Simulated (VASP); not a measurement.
Set up this calculation in VASP 6.6.1, as the native input.

```
Task                   : single point
Functional             : PBE
Potentials or basis    : VASP PAW PBE potentials, release 64 (Bi_d, Te)
Cutoff                 : 500 eV
k mesh                 : 9 × 9 × 12
Occupations            : gaussian, width 0.05 eV
Spin                   : no spin polarisation
Dipole correction      : no
Further INCAR settings : ALGO = Normal; EDIFF = 1e-06; NBANDS = 29
```

The structure of BiTe lies in POSCAR:

```
BiTe
1.0
    5.6167168829      0.0000000000      0.0000000000
    0.0000000000      5.6167168829      0.0000000000
    0.0000000000      0.0000000000      4.1573585344
Bi Te
2 2
Direct
    0.5000000000      0.0000000000      0.3493954278
    0.0000000000      0.5000000000      0.6506045722
    0.0000000000      0.0000000000      0.0000000000
    0.5000000000      0.5000000000      0.0000000000
```

The input as run:

INCAR

```
PREC = Accurate
ENCUT = 500
EDIFF = 1E-6
ISMEAR = 0
SIGMA = 0.05
LREAL = False
LASPH = True
NELM = 120
ALGO = Normal
ISIF = 2
LWAVE = False
LCHARG = False
GGA = PE
NBANDS = 29
GGA_COMPAT = False
```

KPOINTS

```
Automatic mesh
0
Gamma
  9 9 12
```

Potentials or basis: VASP PAW PBE potentials, release 64 (Bi_d, Te).

The run is started by

```bash
$ cat potpaw_PBE.64/Bi_d/POTCAR potpaw_PBE.64/Te/POTCAR > POTCAR
$ mpirun -np 1 vasp_std > vasp.out
```

Results of the run:

```
Pressure               : 0.0 GPa
Largest force          : 0.025 eV/Å
Band gap on the k mesh : zero (bands 21 and 22 overlap by 2.51 eV)
```

Caveat: spin-orbit coupling is left out, which moves the levels of the heavy elements.

Run time: 3.4 min on 1 thread of Oxide Virtual Turin-like Processor, on a shared host, peak memory 0.41 GiB.
